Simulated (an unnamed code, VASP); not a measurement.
## Ca6F in VASP and in the unnamed code

```
CELL_PARAMETERS angstrom
0.00000 4.31271 4.31271
4.31271 0.00000 4.31271
4.31271 4.31271 0.00000
ATOMIC_POSITIONS crystal
Ca 0.22667 0.77333 0.77333
Ca 0.77333 0.22667 0.22667
Ca 0.77333 0.22667 0.77333
Ca 0.22667 0.77333 0.22667
Ca 0.77333 0.77333 0.22667
Ca 0.22667 0.22667 0.77333
F 0.50000 0.50000 0.50000
```

Alike in both runs: task relaxation of cell and atoms; functional PBE; k mesh 4 × 4 × 4; occupations gaussian, width 0.1 eV; no spin polarisation.

|  | VASP | unnamed code |
| --- | --- | --- |
| version | VASP 6.6.1 | unnamed code |
| potentials or method | VASP PAW PBE potentials, release 64 (Ca_sv, F), cutoff 600 eV | scalar-relativistic, plane waves, PAW |
| valence electrons in the cell | 67 | 67 |

```csv
,VASP,unnamed code,unnamed code less VASP
"gap on the k mesh at the Fermi level, each at its own relaxed structure (eV)",none,none,-
relaxed volume (Å³/atom),40.85,41.93,+1.076
relaxed cell length with the largest relative difference (Å),7.395,7.459,+0.0644
```

A gap of «none» marks a metal or a gap that the smearing closes.

Noted on VASP's run: the volume moved by over 15 %.

Time and hardware:

|  | VASP | unnamed code |
| --- | --- | --- |
| wall time | not given | 33 s |
| run on | 1 core | 1 thread |
| processor | Intel Xeon 8259CL | Intel Xeon Platinum 8488C (Sapphire Rapids) |
| launch command | `mpirun -np 1 vasp_std > vasp.out` | `dft run input.yaml --threads 1 --pin off --max-ram 2560MiB --backend cpu --events-out ev --progress --plain --runs-dir out` |

Each time is that of a single run on a host shared with other jobs, which can slow it. The unnamed code's time covers its whole relaxation, of 11 steps. The unnamed code was a development build. These times show the scale of the cost.
